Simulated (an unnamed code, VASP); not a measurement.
One calculation of Cs, two programs

File INCAR:

```
PREC     = Accurate       # precision mode
ENCUT    = 520            # plane-wave cutoff, eV
EDIFF    = 1E-6           # SCF threshold, eV
ISMEAR   = 0              # smearing method
SIGMA    = 0.3            # smearing width, eV
LREAL    = False          # projectors in reciprocal space
LASPH    = True           # aspherical terms in the spheres
NELM     = 60             # most SCF steps
ALGO     = Normal         # electronic algorithm
ISIF     = 2              # what is computed and relaxed
LWAVE    = False          # write WAVECAR
LCHARG   = False          # write CHGCAR
GGA      = CA             # functional
NBANDS   = 10             # bands
```

The input KPOINTS:

```
Automatic mesh
0
Gamma
  8 8 8
```

POSCAR

```
Cs
1.0
   -2.8840810378      2.8840810378      2.8840810378
    2.8840810378     -2.8840810378      2.8840810378
    2.8840810378      2.8840810378     -2.8840810378
Cs
1
Direct
    0.0000000000      0.0000000000      0.0000000000
```

Input for the unnamed code:

```yaml
crystal:
  lattice:
    - [-2.8840810378, 2.8840810378, 2.8840810378]
    - [2.8840810378, -2.8840810378, 2.8840810378]
    - [2.8840810378, 2.8840810378, -2.8840810378]
  atoms:
    - { symbol: Cs, position: [0.0, 0.0, 0.0] }
hamiltonian:
  xc: lda
  pseudopotentials:
    kind: paw
    paw:
      Cs: "pseudopotentials/Cs.paw"
basis:
  ecutwfc: 420
  fft_grid_basis: typed
kpoints:
  mp_grid: { grid: [8, 8, 8], shift: [0, 0, 0] }
magnetization:
  spin_polarized: false
scf:
  occupations: { method: gaussian, width: 0.3 }
  lower_state_search: "off"
output:
  stress: true
  write_density: true
  write_potential: true
  elf: true
  volumetric_format: npy
```

Alike in both runs: task single point; functional LDA; k mesh 8 × 8 × 8; occupations gaussian, width 0.3 eV; no spin polarisation.

```csv
,VASP,unnamed code
version,VASP 6.6.1,unnamed code
potentials or method,"VASP PAW LDA potentials, release 64 (Cs_sv), cutoff 520 eV","plane waves (420 eV) with PAW, scalar-relativistic"
valence electrons in the cell,9,9
```

|  | VASP | unnamed code | unnamed code less VASP |
| --- | --- | --- | --- |
| pressure (GPa) | 0.0 | 0.0 | +0.01 |

LDA's correlation is that of Perdew and Zunger in VASP and of Perdew and Wang (1992) in the unnamed code.

Spin-orbit coupling is off throughout.

Cost of the runs:

- unnamed code: 1.1 s of wall time on 2 threads of an Arm Neoverse V2, started by `dft run input.yaml --threads 2 --pin off --max-ram 5120MiB --backend cpu --events-out ev --progress --plain --runs-dir out`.

Each run was timed once on a host shared with other jobs, which can slow it. A time includes anything else that the run computed. The unnamed code was a development build. These times show the scale of the cost.
